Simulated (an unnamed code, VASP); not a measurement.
## BaO: VASP beside the unnamed code

```
Ba O
1.0
     0.00000    2.78414    2.78414
     2.78414    0.00000    2.78414
     2.78414    2.78414    0.00000
Ba O
1 1
Cartesian
  0.0000 0.0000 0.0000
  2.7841 2.7841 2.7841
```

Alike in both runs: functional PBE; k mesh 6 × 6 × 6; occupations gaussian, width 0.1 eV; no spin polarisation.

The unnamed code relaxed the structure, and its values are those at the end. VASP's run is a single point on that final structure, the one shown.

|  | VASP | unnamed code |
| --- | --- | --- |
| version | VASP 6.6.1 | unnamed code |
| potentials or method | VASP PAW PBE potentials, release 64 (Ba_sv, O_h) | scalar-relativistic, plane waves, PAW |
| plane-wave cutoff (eV) | 1340 | 420 |
| valence electrons in the cell | 16 | 16 |

VASP gave:

```
gap on the k mesh at the Fermi level (eV) : 2.03
least direct gap on the mesh (eV)         : 2.03
pressure (GPa)                            : 1.7
```

**Question.** Which values does the unnamed code return?

**Answer.** gap on the k mesh at the Fermi level (eV): 2.09; least direct gap on the mesh (eV): 2.09; pressure (GPa): 0.2.

Spin-orbit coupling is off throughout.

Cost of the runs:

|  | VASP | unnamed code |
| --- | --- | --- |
| wall time | not given | 12 s |
| run on | 1 core | 1 thread |
| processor | AMD EPYC 7R13 (Zen 3) | Intel Xeon at 2.5 GHz (Skylake/Cascade Lake) |
| launch command | `mpirun -np 1 vasp_std > vasp.out` | `dft run input.yaml --threads 1 --pin off --max-ram 2560MiB --backend cpu --events-out ev --progress --plain --runs-dir out` |

Each run was timed once on a host shared with other jobs, which can slow it. The unnamed code's time covers its whole relaxation, of 7 steps. The unnamed code was a development build.
